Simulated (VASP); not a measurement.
A run of VASP 6.6.1:

The input INCAR:

```
SYSTEM = NaF
PREC     = Accurate       ! precision mode
ENCUT    = 520            ! plane-wave cutoff, eV
EDIFF    = 1E-6           ! SCF threshold, eV
ISMEAR   = 0              ! smearing method
SIGMA    = 0.01           ! smearing width, eV
LREAL    = .FALSE.        ! projectors in reciprocal space
LASPH    = .TRUE.         ! aspherical terms in the spheres
NELM     = 60             ! most SCF steps
ALGO     = Normal         ! electronic algorithm
ISIF     = 2              ! what is computed and relaxed
LWAVE    = .FALSE.        ! write WAVECAR
LCHARG   = .FALSE.        ! write CHGCAR
GGA      = PS             ! functional
IBRION   = 2              ! ionic algorithm
NSW      = 50             ! ionic steps
EDIFFG   = -0.002         ! ionic threshold
```

File KPOINTS:

```
regular mesh
0
G
  10 10 10
  0 0 0
```

File POSCAR:

```
NaF
1.0
    0.0115754907      2.3208858790      2.3208858790
    2.3208858790      0.0115754907      2.3208858790
    2.3208858790      2.3208858790      0.0115754907
Na F
1 1
Direct
    0.0000000000      0.0000000000      0.0000000000
    0.5000000000      0.5000000000      0.5000000000
```

Potentials or basis: VASP PAW PBE potentials, release 64 (Na_pv, F).

The run is started by

```bash
$ cat potpaw_PBE.64/Na_pv/POTCAR potpaw_PBE.64/F/POTCAR > POTCAR
$ mpirun -np 1 vasp_std > vasp.out
```

Hardware: 1 thread of Intel Xeon 8481C (shared host).

Q: How long does it take, and how much memory?

A: Wall time 17 s on 1 thread of Intel Xeon 8481C, on a shared host, peak memory 0.15 GiB. Counts: scf iterations 12, k points 116, ion steps 1.
